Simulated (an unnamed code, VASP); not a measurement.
## C: VASP beside the unnamed code

The input INCAR:

```
SYSTEM = C
ALGO = Normal
EDIFF = 1E-6
ENCUT = 520
GGA = PE
ISIF = 2
ISMEAR = 0
LASPH = .TRUE.
LCHARG = .TRUE.
LELF = .TRUE.
LREAL = Auto
LVHAR = .TRUE.
LWAVE = .FALSE.
NBANDS = 43
NELM = 60
PREC = Accurate
SIGMA = 0.05
```

Contents of KPOINTS:

```
k-points
0
G
  6 6 6
  0 0 0
```

POSCAR

```
C
1.0
    3.5715485858      0.0000000000     -3.5715485858
    0.0000000000      3.5715485858     -3.5715485858
    3.5715485858      3.5715485858      0.0000000000
C
15
Direct
    0.2500000000      0.2500000000      0.2500000000
    0.2500000000      0.7500000000      0.7500000000
    0.2500000000      0.7500000000      0.2500000000
    0.7500000000      0.2500000000      0.7500000000
    0.7500000000      0.2500000000      0.2500000000
    0.7500000000      0.7500000000      0.7500000000
    0.7500000000      0.7500000000      0.2500000000
    0.1250000000      0.1250000000      0.1250000000
    0.1250000000      0.1250000000      0.6250000000
    0.1250000000      0.6250000000      0.1250000000
   -0.0194029523      0.5781250000      0.7206389761
    0.6250000000      0.1250000000      0.1250000000
    0.6250000000      0.1250000000      0.6250000000
    0.6250000000      0.6250000000      0.1250000000
    0.6250000000      0.6250000000      0.6250000000
```

Input for the unnamed code:

```yaml
crystal:
  lattice:
    - [3.5715485858, 0.0, -3.5715485858]
    - [0.0, 3.5715485858, -3.5715485858]
    - [3.5715485858, 3.5715485858, 0.0]
  atoms:
    - { symbol: C, position: [0.25, 0.25, 0.25] }
    - { symbol: C, position: [0.25, 0.75, 0.75] }
    - { symbol: C, position: [0.25, 0.75, 0.25] }
    - { symbol: C, position: [0.75, 0.25, 0.75] }
    - { symbol: C, position: [0.75, 0.25, 0.25] }
    - { symbol: C, position: [0.75, 0.75, 0.75] }
    - { symbol: C, position: [0.75, 0.75, 0.25] }
    - { symbol: C, position: [0.125, 0.125, 0.125] }
    - { symbol: C, position: [0.125, 0.125, 0.625] }
    - { symbol: C, position: [0.125, 0.625, 0.125] }
    - { symbol: C, position: [-0.0194029523, 0.578125, 0.7206389761] }
    - { symbol: C, position: [0.625, 0.125, 0.125] }
    - { symbol: C, position: [0.625, 0.125, 0.625] }
    - { symbol: C, position: [0.625, 0.625, 0.125] }
    - { symbol: C, position: [0.625, 0.625, 0.625] }
basis:
  ecutwfc: 420
kpoints:
  mp_grid: { grid: [6, 6, 6] }
hamiltonian:
  xc: pbe
  pseudopotentials: { kind: paw, paw: { folder: soft_1 } }
scf:
  occupations: { method: gaussian, width: 0.05 }
output:
  forces: true
  stress: true
  eigenvalues: true
```

Change from the starting cell: C vacancy; atom 11 moved 0.125 of the way to it and +0.700 Å across, host rigid.

Alike in both runs: task single point; functional PBE; k mesh 6 × 6 × 6; occupations gaussian, width 0.05 eV; no spin polarisation.

|  | VASP | unnamed code |
| --- | --- | --- |
| version | VASP 6.6.1 | unnamed code |
| potentials or method | VASP PAW PBE potentials, release 64 (C) | scalar-relativistic, plane waves, PAW |
| plane-wave cutoff (eV) | 520 | 420 |
| valence electrons in the cell | 60 | 60 |

|  | VASP | unnamed code | unnamed code less VASP |
| --- | --- | --- | --- |
| gap on the k mesh at the Fermi level (eV) | none | none | - |
| pressure (GPa) | 25.3 | 24.1 | -1.18 |
| traceless stress, the component that is largest in VASP (GPa) | -31.45 | -31.15 | +0.299 |
| rms of the force components (eV/Å) | 9.732 | 9.617 | -0.1150 |

Atom by atom the forces differ by 0.118 eV/Å (rms over components). A gap of «none» marks a metal or a gap that the smearing closes.

Time and hardware:

- unnamed code: 4.5 s of wall time on 4 threads of an Intel Xeon Platinum 8488C (Sapphire Rapids), started by `dft run input.yaml --threads 4 --pin off --max-ram 8192MiB --backend cpu --events-out ev --progress --plain --runs-dir out`.

Each run was timed once on a shared host, so it is rough. A run may also have computed things that aren't shown. The unnamed code was a development build. These times show the scale of the cost.
